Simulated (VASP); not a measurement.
Here is a VASP 6.6.1 calculation.

Contents of INCAR:

```
ALGO = Normal ; EDIFF = 1E-6
ENCUT = 500 ; GGA = PE
GGA_COMPAT = False ; ISIF = 2
ISMEAR = -1 ; LASPH = True
LCHARG = False ; LREAL = False
LWAVE = False ; NBANDS = 20
NELM = 120 ; PREC = Accurate
SIGMA = 0.1
```

Contents of KPOINTS:

```
k-points
0
Gamma
  13 13 6
```

File POSCAR:

```
Se
1.0
    3.8080012551      0.0000000000      0.0000000000
   -1.9040006276      3.2978258245      0.0000000000
    0.0000000000      0.0000000000      7.2549090830
Se
4
Direct
    0.0000000000      0.0000000000      0.0000000000
    1.0000000000      0.0000000000      0.5000000000
    0.3333333333      0.6666666667      0.2500000000
    0.6666666667      0.3333333333      0.7500000000
```

Potentials or basis: VASP PAW PBE potentials, release 64 (Se).

Launch:

```sh
$ cat potpaw_PBE.64/Se/POTCAR > POTCAR
$ mpirun -np 1 vasp_std > vasp.out
```

What does it give for the pressure?

0.0 GPa.

What does it give for the band gap on the k mesh?

Zero (bands 12 and 13 overlap by 1.88 eV).

Stress tensor (GPa, compression positive):
```
-0.31  0.00  0.00
 0.00 -0.31  0.00
 0.00  0.00  0.53
```

The PBE single point behind this (4 atoms in its input) took 87 s (wall time) on one MPI rank of Intel Xeon (Emerald Rapids). The host was shared with other jobs, which can slow a run.
